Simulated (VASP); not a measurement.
The system is CuO.

```
Cu O
1.0
     2.87950    0.00000    0.00000
     0.03907    2.87928    0.00000
     0.01750    0.01724    5.17634
Cu O
2 2
Direct
  0.00000 0.50000 0.00000
  0.50000 0.00000 0.50000
  0.99842 0.00167 0.74989
  0.00158 0.99833 0.25011
```

Base run:

| Property | Result |
| --- | --- |
| Program | VASP 6.6.1 |
| Functional | r2SCAN |
| Potentials or basis | VASP PAW PBE potentials, release 64 (Cu, O) |
| Cutoff | 520 eV |
| k mesh | 9 × 9 × 5 |
| Occupations | fermi-dirac, width 0.05 eV |
| Spin | no spin polarisation |

Its results: band gap on the k mesh zero (bands 17 and 18 overlap by 0.94 eV); pressure 0.2 GPa; largest force 0.011 eV/Å.

Problem. After a change of settings the same cell gave: band gap on the k mesh zero (bands 17 and 18 overlap by 2.00 eV); pressure -3.4 GPa; largest force 0.038 eV/Å. Which change was it?
A. functional from r2SCAN to LDA; potentials or basis from VASP PAW PBE potentials, release 64 (Cu, O) to VASP PAW LDA potentials, release 64 (Cu, O)
B. functional from r2SCAN to r2SCAN-based global hybrid with 35 % exact exchange; k mesh from 9 × 9 × 5 to 5 × 5 × 3
C. functional from r2SCAN to PBE; k mesh from 9 × 9 × 5 to 7 × 7 × 4

Solution. B.

Caveats: some runs use coarse meshes; the PAW data sets were made with another functional, which shifts forces and pressure a little; semilocal functionals often make such compounds metallic where correlation or magnetic order opens a gap, which also shifts bond lengths (at least some runs).

Time and hardware: 4 timed runs behind this (inputs of 4 atoms) took 40 s to 29 min of wall time each, on 1 to 2 MPI ranks of Intel Xeon 6975P-C (Granite Rapids) or Intel Xeon Platinum 8559C (Emerald Rapids). Of these: PBE single point, 40 s on one MPI rank; LDA single point, 1.7 min on one MPI rank; r2SCAN single point, 4.4 min on one MPI rank. Launch command of the longest: `mpirun -np 2 vasp_std > vasp.out`. This isn't a like-for-like benchmark. The hosts were shared with other jobs.
